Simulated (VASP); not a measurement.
InSb: single point with HSE06

The system is InSb.

```
In Sb
1.0
     0.06794    3.28186    3.28186
     3.28186    0.06794    3.28186
     3.28186    3.28186    0.06794
In Sb
1 1
Direct
  0.00169 0.00169 0.00169
  0.24831 0.24831 0.24831
```

This cell differs from its parent crystal: epitaxial 111 strain -2.0%.

```yaml
Program: VASP 6.6.1
Task: single point
Functional: HSE06
Potentials_or_basis: VASP PAW PBE potentials, release 64 (In_d, Sb)
Cutoff: 400 eV
k_mesh: 4 × 4 × 4
Occupations: fermi-dirac, width 0.02 eV
Spin: no spin polarisation
```

The pressure is 0.8 GPa and the largest force is 0.024 eV/Å. The band gap on the k mesh is 0.41 eV.

Forces on the atoms (eV/Å):
```
In  -0.014 -0.014 -0.014
Sb   0.014  0.014  0.014
```

Stress tensor (GPa, compression positive):
```
 0.78 -0.66 -0.66
-0.66  0.78 -0.66
-0.66 -0.66  0.78
```

Levels at points of the mesh, in eV from the valence-band top:
| k point | band 5 | band 6 | band 7 | band 8 | band 9 | band 10 | band 11 | band 12 | band 13 | band 14 |
| --- | --- | --- | --- | --- | --- | --- | --- | --- | --- | --- |
| (0.00, 0.00, 0.00) | -16.37 | -11.74 | -0.25 | 0.00 | 0.00 | 0.41 | 3.43 | 3.65 | 3.65 | 6.52 |
| (0.50, 0.00, 0.00) | -16.37 | -10.20 | -6.09 | -1.26 | -1.12 | 1.00 | 4.38 | 4.43 | 6.77 | 9.16 |
| (0.50, 0.50, 0.00) | -16.36 | -9.56 | -6.43 | -2.60 | -2.39 | 1.70 | 2.00 | 9.08 | 9.09 | 9.85 |
| (0.50, 0.50, 0.50) | -16.37 | -10.33 | -6.17 | -1.02 | -1.02 | 1.37 | 4.57 | 4.57 | 6.95 | 9.01 |

Run time: 9.7 min on 1 thread of Intel(R) Xeon(R) Platinum 8375C CPU @ 2.90GHz (Ice Lake), with other jobs on the host, peak memory 0.28 GiB.

Caveat: the k points lie up to 0.42 Å⁻¹ apart; the cell differs from its parent crystal (epitaxial 111 strain -2.0%); the PAW data sets were made with another functional, which shifts forces and pressure a little; spin-orbit coupling is left out, which moves the levels of the heavy elements.
